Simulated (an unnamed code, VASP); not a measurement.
Two plane-wave programs on Sn2Ge

POSCAR

```
Sn2Ge
1.0
    4.4544766959      0.0000000000      0.0000000000
   -2.2272383479      3.8576899792      0.0000000000
    0.0000000000      0.0000000000     10.8392198722
Ge Sn
2 4
Direct
    0.0000000000      0.0000000000      0.8860075590
    0.0000000000      0.0000000000      0.1139924410
    0.6666666667      0.3333333333      0.5487245238
    0.3333333333      0.6666666667      0.1894826606
    0.6666666667      0.3333333333      0.8105173394
    0.3333333333      0.6666666667      0.4512754762
```

File INCAR.step1:

```
SYSTEM = Sn2Ge
PREC     = Accurate       ! precision mode
ENCUT    = 520            ! plane-wave cutoff, eV
ISMEAR   = -1             ! smearing method
SIGMA    = 0.02           ! smearing width, eV
LREAL    = .FALSE.        ! projectors in reciprocal space
LASPH    = .TRUE.         ! aspherical terms in the spheres
NELM     = 100            ! most SCF steps
NBANDS   = 51             ! bands
GGA      = PE             ! functional
ALGO     = Normal         ! electronic algorithm
EDIFF    = 1E-4           ! SCF threshold, eV
LWAVE    = .TRUE.         ! write WAVECAR
LCHARG   = .FALSE.        ! write CHGCAR
```

The input INCAR.step2:

```
SYSTEM = Sn2Ge
PREC     = Accurate       ! precision mode
ENCUT    = 520            ! plane-wave cutoff, eV
EDIFF    = 1E-6           ! SCF threshold, eV
ISMEAR   = -1             ! smearing method
SIGMA    = 0.02           ! smearing width, eV
LREAL    = .FALSE.        ! projectors in reciprocal space
LASPH    = .TRUE.         ! aspherical terms in the spheres
NELM     = 100            ! most SCF steps
ALGO     = Normal         ! electronic algorithm
ISIF     = 2              ! what is computed and relaxed
LWAVE    = .FALSE.        ! write WAVECAR
LCHARG   = .FALSE.        ! write CHGCAR
METAGGA  = R2SCAN         ! meta-GGA
LMIXTAU  = .TRUE.       
NBANDS   = 51             ! bands
ISTART   = 1
```

KPOINTS

```
regular mesh
0
G
  6 6 2
  0 0 0
```

Input for the unnamed code:

```yaml
crystal:
  lattice:
    - [4.4544766959, 0.0, 0.0]
    - [-2.2272383479, 3.8576899792, 0.0]
    - [0.0, 0.0, 10.8392198722]
  atoms:
    - { symbol: Ge, position: [0.0, 0.0, 0.886007559] }
    - { symbol: Sn, position: [0.6666666667, 0.3333333333, 0.5487245238] }
    - { symbol: Sn, position: [0.3333333333, 0.6666666667, 0.1894826606] }
    - { symbol: Sn, position: [0.6666666667, 0.3333333333, 0.8105173394] }
    - { symbol: Sn, position: [0.3333333333, 0.6666666667, 0.4512754762] }
    - { symbol: Ge, position: [0.0, 0.0, 0.113992441] }
kpoints:
  mp_grid: { grid: [6, 6, 2] }
  band_path:
    path:
      - [0.0, 0.0, 0.0]
      - [0.5, 0.0, 0.0]
      - [0.3333333333, 0.3333333333, 0.0]
      - [0.0, 0.0, 0.5]
      - [0.5, 0.0, 0.5]
      - [0.3333333333, 0.3333333333, 0.5]
      - [0.0, 0.0, 0.1]
    npoints: 1
hamiltonian:
  xc: r2scan
scf:
  occupations: { method: fermi_dirac, width: 0.02 }
  n_extra_bands: 5
output:
  forces: true
  stress: true
  eigenvalues: true
```

Alike in both runs: task single point; functional r2SCAN; k mesh 6 × 6 × 2; occupations fermi-dirac, width 0.02 eV; no spin polarisation.

|  | VASP | unnamed code |
| --- | --- | --- |
| version | VASP 6.6.1 | unnamed code |
| potentials or method | VASP PAW PBE potentials, release 64 (Ge_d, Sn_d) | plane waves, PAW |
| plane-wave cutoff (eV) | 520 | 500 |
| valence electrons in the cell | 84 | 84 |

|  | VASP | unnamed code | unnamed code less VASP |
| --- | --- | --- | --- |
| pressure (GPa) | 0.0 | 0.0 | +0.01 |

VASP's potentials were made for PBE, not for r2SCAN.

Run times:

- unnamed code: 9.4 s of wall time on 4 threads of an Arm Neoverse N1, started by `dft run input.yaml --threads 4 --pin off --max-ram 6451MiB --backend cpu --events-out ev --progress --plain --runs-dir out`.

Each run was timed once on a host shared with other jobs, which can slow it. A time includes anything else that the run computed. The unnamed code was a development build. These times show the scale of the cost.
